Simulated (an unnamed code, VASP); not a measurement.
# La5Si15HRh5 in VASP and in the unnamed code

```
CELL_PARAMETERS angstrom
-6.35948 -2.11983 4.89315
-2.11983 6.35948 -4.89315
2.11983 -6.35948 -4.89315
ATOMIC_POSITIONS crystal
La 0.39291 0.60171 0.79779
La 0.00441 0.00995 0.00293
La 0.19841 0.80252 0.39988
La 0.79841 0.20240 0.59915
La 0.59748 0.40150 0.19534
Rh 0.39973 0.94983 0.14614
Rh 0.99824 0.34917 0.34498
Rh 0.19872 0.14968 0.74637
Rh 0.79652 0.55075 0.94073
Rh 0.59879 0.74813 0.54539
Si 0.39694 0.18988 0.38749
Si 0.00011 0.59184 0.58817
Si 0.19863 0.39312 0.98842
Si 0.80026 0.79440 0.19572
Si 0.59880 0.99172 0.78819
Si 0.49721 0.74002 0.23723
Si 0.09848 0.14139 0.43798
Si 0.29947 0.94151 0.83791
Si 0.89788 0.34052 0.03707
Si 0.69534 0.53123 0.62159
Si 0.69972 0.03908 0.13784
Si 0.29889 0.44115 0.33814
Si 0.49652 0.23696 0.73581
Si 0.10174 0.64167 0.93884
Si 0.90100 0.84013 0.54230
H 0.72586 0.68880 0.86242
```

Alike in both runs: functional PBEsol; k mesh 3 × 3 × 3; occupations gaussian, width 0.05 eV; no spin polarisation.

The unnamed code relaxed the structure, and its values are those at the end. VASP's run is a single point on that final structure, the one shown.

|  | VASP | unnamed code |
| --- | --- | --- |
| version | VASP 6.6.1 | unnamed code |
| potentials or method | VASP PAW PBE potentials, release 64 (La, Rh_pv, Si, H) | scalar-relativistic, plane waves, PAW |
| plane-wave cutoff (eV) | 520 | 420 |
| valence electrons in the cell | 191 | 201 |

The unnamed code gave:

| Property | Result |
| --- | --- |
| gap on the k mesh at the Fermi level (eV) | none |
| rms of the force components (eV/Å) | 0.002 |

Q: Estimate VASP's values.

A: gap on the k mesh at the Fermi level (eV): none; rms of the force components (eV/Å): 0.005.

VASP's potentials were made for PBE, not for PBEsol. A gap of «none» marks a metal or a gap that the smearing closes. The functional is the same, so the differences come from potentials, cutoffs and numerics. VASP's potentials hold 191 valence electrons a cell and the unnamed code's 201, so a difference there can come from the potentials and not from the codes.

Neither program's run includes spin-orbit coupling.

Time and hardware:

|  | VASP | unnamed code |
| --- | --- | --- |
| wall time | not given | 101 s |
| run on | 1 core | 8 threads |
| processor | Intel Xeon Platinum 8559C (Emerald Rapids) | AMD EPYC 7B13 (Zen 3) |
| launch command | `mpirun -np 1 vasp_std > vasp.out` | `dft run input.yaml --threads 8 --pin off --max-ram 14336MiB --backend cpu --events-out ev --progress --plain --runs-dir out` |

Each run was timed once on a shared host, so it is rough. The unnamed code's time covers its whole relaxation, of 8 steps. The unnamed code was a development build. These times show the scale of the cost.
